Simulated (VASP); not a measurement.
# Si3Sn (Pm-3m) in VASP: single point with PBE

Aim: the single point of Si3Sn with PBE.

All numbers are computed with VASP 6.6.1; they aren't measurements. Logs are shortened: lines on timing, memory, paths and dates and some standing lists are left out, and cuts for length are marked.

## (1) The cell of the first run

It takes space group Pm-3m (No. 221, cubic). Conventional cell: a = 4.204 Å, b = 4.204 Å, c = 4.204 Å, α = 90.00°, β = 90.00°, γ = 90.00°. Within 3.9 Å of Si (site symmetry 4/mmm) lie 8 Si at 2.97 Å and 4 Sn at 2.97 Å. Within 3.9 Å of Sn (site symmetry m-3m) lie 12 Si at 2.97 Å.

## (2) Single point, PBE

The input, POSCAR:

```
Si3Sn
1.0
    4.2041335203      0.0000000000      0.0000000000
    0.0000000000      4.2041335203      0.0000000000
    0.0000000000      0.0000000000      4.2041335203
Si Sn
3 1
Direct
    0.5000000000      0.5000000000      0.0000000000
    0.5000000000      0.0000000000      0.5000000000
    0.0000000000      0.5000000000      0.5000000000
    0.0000000000      0.0000000000      0.0000000000
```

The input, INCAR.step1:

```
SYSTEM = Si3Sn
  ALGO = Normal
  EDIFF = 1E-6
  ENCUT = 400
  GGA = PE
  GGA_COMPAT = .FALSE.
  ISIF = 2
  ISMEAR = 0
  LASPH = .TRUE.
  LCHARG = .TRUE.
  LORBIT = 11
  LREAL = .FALSE.
  LWAVE = .FALSE.
  NBANDS = 21
  NEDOS = 2001
  NELM = 120
  PREC = Accurate
  SIGMA = 0.1
```

The input, KPOINTS.step1:

```
k-points
0
G
  12 12 12
  0 0 0
```

The input, INCAR.step2:

```
SYSTEM = Si3Sn
  ALGO = Normal
  EDIFF = 1E-6
  ENCUT = 400
  GGA = PE
  GGA_COMPAT = .FALSE.
  ICHARG = 11
  ISIF = 2
  ISMEAR = -5
  LASPH = .TRUE.
  LCHARG = .FALSE.
  LORBIT = 11
  LREAL = .FALSE.
  LWAVE = .FALSE.
  NBANDS = 21
  NEDOS = 1001
  NELM = 120
  PREC = Accurate
  SIGMA = 0.1
```

The input, KPOINTS.step2:

```
k-points
0
G
  18 18 18
  0 0 0
```

Potentials or basis: VASP PAW PBE potentials, release 64 (Si, Sn_d).

Started as:

```
cat potpaw_PBE.64/Si/POTCAR potpaw_PBE.64/Sn_d/POTCAR > POTCAR
cp INCAR.step1 INCAR
cp KPOINTS.step1 KPOINTS
mpirun -np 1 vasp_std > vasp.out
cp INCAR.step2 INCAR
cp KPOINTS.step2 KPOINTS
mpirun -np 1 vasp_std > vasp.out
```

OUTCAR:

```text
SYSTEM = Si3Sn
   EDIFF = 1E-6
   ENCUT = 400
   GGA = PE
   ICHARG = 11
   ISIF = 2
   ISMEAR = -5
   LASPH = .TRUE.
   LORBIT = 11
   LREAL = .FALSE.
   NELM = 120
   PREC = Accurate

 ion  position               nearest neighbor table
   1  0.500  0.500  0.000-   2 2.97   3 2.97   4 2.97   2 2.97   3 2.97   2 2.97   4 2.97   2 2.97
                             3 2.97   4 2.97   3 2.97   4 2.97
   2  0.500  0.000  0.500-   1 2.97   3 2.97   4 2.97   1 2.97   4 2.97   1 2.97   3 2.97   1 2.97
                             3 2.97   4 2.97   4 2.97   3 2.97
   3  0.000  0.500  0.500-   1 2.97   2 2.97   4 2.97   1 2.97   4 2.97   2 2.97   4 2.97   4 2.97
                             1 2.97   2 2.97   1 2.97   2 2.97
   4  0.000  0.000  0.000-   1 2.97   2 2.97   3 2.97   2 2.97   3 2.97   1 2.97   3 2.97   3 2.97
                             1 2.97   2 2.97   2 2.97   1 2.97

  LATTYP: Found a simple cubic cell.
 ALAT       =     4.2041335203

  Lattice vectors:

 A1 = (   4.2041335203,   0.0000000000,   0.0000000000)
 A2 = (   0.0000000000,   4.2041335203,   0.0000000000)
 A3 = (   0.0000000000,   0.0000000000,   4.2041335203)

Analysis of symmetry for initial positions (statically):
=====================================================================
 Subroutine PRICEL returns:
 Original cell was already a primitive cell.

 Routine SETGRP: Setting up the symmetry group for a
 simple cubic supercell.

 Subroutine GETGRP returns: Found 48 space group operations
 (whereof 48 operations were pure point group operations)
 out of a pool of 48 trial point group operations.

The static configuration has the point symmetry O_h .

Analysis of symmetry for dynamics (positions and initial velocities):
=====================================================================
 Subroutine PRICEL returns:
 Original cell was already a primitive cell.

 Routine SETGRP: Setting up the symmetry group for a
 simple cubic supercell.

 Subroutine GETGRP returns: Found 48 space group operations
 (whereof 48 operations were pure point group operations)
 out of a pool of 48 trial point group operations.

The dynamic configuration has the point symmetry O_h .

 Subroutine INISYM returns: Found 48 space group operations
 (whereof 48 operations are pure point group operations),
 and found     1 'primitive' translations

----------------------------------------------------------------------------------------

                                     Primitive cell

  volume of cell :      74.3070

  direct lattice vectors                    reciprocal lattice vectors
     4.204133520  0.000000000  0.000000000     0.237861142  0.000000000  0.000000000
     0.000000000  4.204133520  0.000000000     0.000000000  0.237861142  0.000000000
     0.000000000  0.000000000  4.204133520     0.000000000  0.000000000  0.237861142

  length of vectors
     4.204133520  4.204133520  4.204133520     0.237861142  0.237861142  0.237861142

  position of ions in fractional coordinates (direct lattice)
     0.500000000  0.500000000  0.000000000
     0.500000000  0.000000000  0.500000000
     0.000000000  0.500000000  0.500000000
     0.000000000  0.000000000  0.000000000

  ion indices of the primitive-cell ions
   primitive index   ion index
                 1           1
                 2           2
                 3           3
                 4           4

----------------------------------------------------------------------------------------

 KPOINTS: k-points

Automatic generation of k-mesh.
 Grid dimensions read from file:
 generate k-points for:   18   18   18

 Generating k-lattice:

  Cartesian coordinates                     Fractional coordinates (reciprocal lattice)
     0.013214508  0.000000000  0.000000000     0.055555556  0.000000000  0.000000000
     0.000000000  0.013214508  0.000000000     0.000000000  0.055555556  0.000000000
     0.000000000  0.000000000  0.013214508     0.000000000  0.000000000  0.055555556

  Length of vectors
     0.013214508  0.013214508  0.013214508

  Shift w.r.t. Gamma in fractional coordinates (k-lattice)
     0.000000000  0.000000000  0.000000000

 TETIRR: Found   2900 inequivalent tetrahedra from    34992

 Subroutine IBZKPT returns following result:
 ===========================================

 Found    220 irreducible k-points:

 Following reciprocal coordinates:
            Coordinates               Weight
  0.000000  0.000000  0.000000      1.000000
  0.055556  0.000000  0.000000      6.000000
  0.111111  0.000000  0.000000      6.000000
  0.166667  0.000000  0.000000      6.000000
  0.222222  0.000000  0.000000      6.000000
  0.277778  0.000000  0.000000      6.000000
[... 16 lines left out ...]
  0.277778  0.111111  0.000000     24.000000
  0.333333  0.111111  0.000000     24.000000
 [... further k-points ...]
   k-points           NKPTS =    220   k-points in BZ     NKDIM =    220   number of bands    NBANDS=     21
   number of dos      NEDOS =   1001   number of ions     NIONS =      4
   total plane-waves  NPLWV =  21952
   dimension x,y,z NGX =    28 NGY =   28 NGZ =   28
   dimension x,y,z NGXF=    56 NGYF=   56 NGZF=   56
   ions per type =               3   1
   NGX,Y,Z   is equivalent  to a cutoff of  11.07, 11.07, 11.07 a.u.
   NGXF,Y,Z  is equivalent  to a cutoff of  22.14, 22.14, 22.14 a.u.
 SYSTEM =  Si3Sn
   PREC   = accura    normal or accurate (medium, high low for compatibility)
   ISTART =      0    job   : 0-new  1-cont  2-samecut
   ICHARG =     11    charge: 1-file 2-atom 10-const
   ISPIN  =      1    spin polarized calculation?
   LNONCOLLINEAR =      F non collinear calculations
   LSORBIT =      F    spin-orbit coupling
   LASPH  =      T    aspherical Exc in radial PAW
   ENCUT  =  400.0 eV  29.40 Ry    5.42 a.u.   6.86  6.86  6.86*2*pi/ulx,y,z
   NELM   =    120;   NELMIN=  2; NELMDL=  0     # of ELM steps
   EDIFF  = 0.1E-05   stopping-criterion for ELM
   LREAL  =      F    real-space projection
   EDIFFG = 0.1E-04   stopping-criterion for IOM
   NSW    =      0    number of steps for IOM
   IBRION =     -1    ionic relax: 0-MD 1-quasi-New 2-CG
   NFREE  =      0    steps in history (QN), initial steepest desc. (CG)
   ISIF   =      2    stress and relaxation
   ISYM   =      2    0-nonsym 1-usesym 2-fastsym
   POTIM  = 0.5000    time-step for ionic-motion
   TEBEG  =    0.0;   TEEND  =   0.0 temperature during run
   PSTRESS=    0.0 pullay stress
   NELECT =      26.0000    total number of electrons
   NUPDOWN=      -1.0000    fix difference up-down
   EMIN   =  10.00;   EMAX   =-10.00  energy-range for DOS
   EFERMI =   0.00;   METHOD = LEGACY
   ISMEAR =    -5;   SIGMA  =   0.10  broadening in eV -4-tet -1-fermi 0-gaus
   EFERMI_NEDOS =   21; number of points for ismear=-14 and -15
   IALGO  =     38    algorithm
   IMIX   =      4    mixing-type and parameters
     AMIX     =   0.40;   BMIX     =  1.00
     AMIX_MAG =   1.60;   BMIX_MAG =  1.00
  volume/ion in A,a.u.               =      18.58       125.36
  Fermi-wavevector in a.u.,A,eV,Ry     =   1.153602  2.179992 18.106610  1.330798
  Thomas-Fermi vector in A             =   2.290245
   LORBIT       =     11    0 simple, 1 ext, 2 COOP (PROOUT), +10 PAW based schemes
   GGA     = PE    functional components
   LHFCALC =     F    Hartree Fock is set to
   AEXX    =    0.0000 exact exchange contribution
   IVDW    =     0    specifies the selected vdW correction
   LEPSILON=     F    determine dielectric tensor
   LRPA    =     F    only Hartree local field effects (RPA)
 non-spin polarized calculation
 Fermi weights with tetrahedron method with Bloechl corrections
  energy-cutoff  :      400.00
  volume of cell :       74.31
 maximum number of plane-waves:      1376
 NGX is ok and might be reduce to    28

 number of electron      25.9999997 magnetization

 Free energy of the ion-electron system (eV)
  ---------------------------------------------------
  ext. energy  EPLUGINS =         0.00000000
  ---------------------------------------------------
  free energy    TOTEN  =       -17.60025236 eV

  energy without entropy =      -17.60025236  energy(sigma->0) =      -17.60025236

 E-fermi :   8.7785     XC(G=0): -10.7315

 val. band max:        8.9088531402   @ k =   0.2778   0.2222   0.0000
 cond. band min:       8.6093649074   @ k =   0.3333   0.1667   0.1667
 fundamental gap:     -0.2994882328
 Fermi energy:         8.7784972207

 k-point     1 :       0.0000    0.0000    0.0000
  band No.  band energies     occupation
      1     -12.7779      2.00000
      2     -12.7779      2.00000
      3     -12.7637      2.00000
      4     -12.7637      2.00000
      5     -12.7637      2.00000
      6      -4.0597      2.00000
[... 13 lines left out ...]
     20      13.8334      0.00000
     21      13.8334      0.00000

 k-point     2 :       0.0556    0.0000    0.0000
  band No.  band energies     occupation
      1     -12.7778      2.00000
      2     -12.7772      2.00000
      3     -12.7640      2.00000
      4     -12.7640      2.00000
      5     -12.7637      2.00000
      6      -4.0337      2.00000
[... 13 lines left out ...]
     20      14.1520      0.00000
     21      14.1552      0.00000

 k-point     3 :       0.1111    0.0000    0.0000
  band No.  band energies     occupation
      1     -12.7776      2.00000
      2     -12.7753      2.00000
      3     -12.7647      2.00000
      4     -12.7647      2.00000
      5     -12.7636      2.00000
      6      -3.9556      2.00000
[... 13 lines left out ...]
     20      14.8117      0.00000
     21      14.8645      0.00000
[... 457 lines left out ...]
 k-point    23 :       0.2778    0.1111    0.0000
  band No.  band energies     occupation
      1     -12.7748      2.00000
      2     -12.7697      2.00000
      3     -12.7684      2.00000
      4     -12.7642      2.00000
      5     -12.7641      2.00000
      6      -3.3046      2.00000
[... 13 lines left out ...]
     20      14.6587      0.00000
     21      15.3428      0.00000

 k-point    24 :       0.3333    0.1111    0.0000
  band No.  band energies     occupation
      1     -12.7744      2.00000
      2     -12.7712      2.00000
      3     -12.7697      2.00000
      4     -12.7641      2.00000
      5     -12.7606      2.00000
      6      -3.0185      2.00000
[... 13 lines left out ...]
     20      14.0849      0.00000
     21      15.5600      0.00000

 [... further k-points ...]

------------------------ aborting loop because EDIFF is reached ----------------------------------------

  FORCE on cell =-STRESS in cart. coord.  units (eV):
  Direction    XX          YY          ZZ          XY          YZ          ZX
  --------------------------------------------------------------------------------------
  -------------------------------------------------------------------------------------
  Total       -0.2887921     -0.2887921     -0.2887921      0.0000000     -0.0000000      0.0000000
  in kB       -6.2268221     -6.2268221     -6.2268221      0.0000000     -0.0000000      0.0000000
  external PRESSURE =      -6.2268221 kB  Pullay stress =       0.0000000 kB

 VOLUME and BASIS-vectors are now :
 -----------------------------------------------------------------------------
  energy-cutoff  :      400.00
  volume of cell :       74.31
      direct lattice vectors                 reciprocal lattice vectors
     4.204133520  0.000000000  0.000000000     0.237861142  0.000000000  0.000000000
     0.000000000  4.204133520  0.000000000     0.000000000  0.237861142  0.000000000
     0.000000000  0.000000000  4.204133520     0.000000000  0.000000000  0.237861142

 POSITION                                       TOTAL-FORCE (eV/Angst)
 -----------------------------------------------------------------------------------
      2.10207      2.10207      0.00000         0.000000      0.000000      0.000000
      2.10207      0.00000      2.10207         0.000000      0.000000      0.000000
      0.00000      2.10207      2.10207         0.000000      0.000000      0.000000
      0.00000      0.00000      0.00000         0.000000      0.000000      0.000000
 -----------------------------------------------------------------------------------
    total drift:                               -0.000000     -0.000000     -0.000000

  FREE ENERGIE OF THE ION-ELECTRON SYSTEM (eV)
  ---------------------------------------------------
  free  energy   TOTEN  =       -17.6002523553 eV

  energy  without entropy=      -17.6002523553  energy(sigma->0) =      -17.60025236

 total charge

# of ion       s       p       d       tot
------------------------------------------
    1        0.889   0.632   0.000   1.521
    2        0.889   0.632   0.000   1.521
    3        0.889   0.632   0.000   1.521
    4        1.235   0.990  10.049  12.274
--------------------------------------------------
tot          3.902   2.886  10.049  16.836
```

Run time: 2.5 min. Hardware: 1 thread of Intel Xeon (Emerald Rapids), shared host; peak memory 0.3 GiB.

Results:

- Valence electrons inside the program's atomic spheres: Si 1.52; Sn 12.27

Levels at points of the mesh, in eV from the Fermi level:
| k point | band 11 | band 12 | band 13 | band 14 | band 15 | band 16 |
| --- | --- | --- | --- | --- | --- | --- |
| (0.00, 0.00, 0.00) | -4.51 | -4.16 | 2.00 | 2.00 | 2.00 | 3.11 |
| (0.50, 0.00, 0.00) | -2.46 | -2.37 | -2.37 | -0.83 | -0.80 | 4.24 |
| (0.50, 0.50, 0.00) | -0.50 | -0.50 | -0.48 | -0.42 | -0.42 | 0.01 |
| (0.50, 0.50, 0.50) | -5.88 | -5.88 | -5.61 | 6.02 | 6.02 | 6.02 |

Caveat: spin-orbit coupling is left out, which moves the levels of the heavy elements.
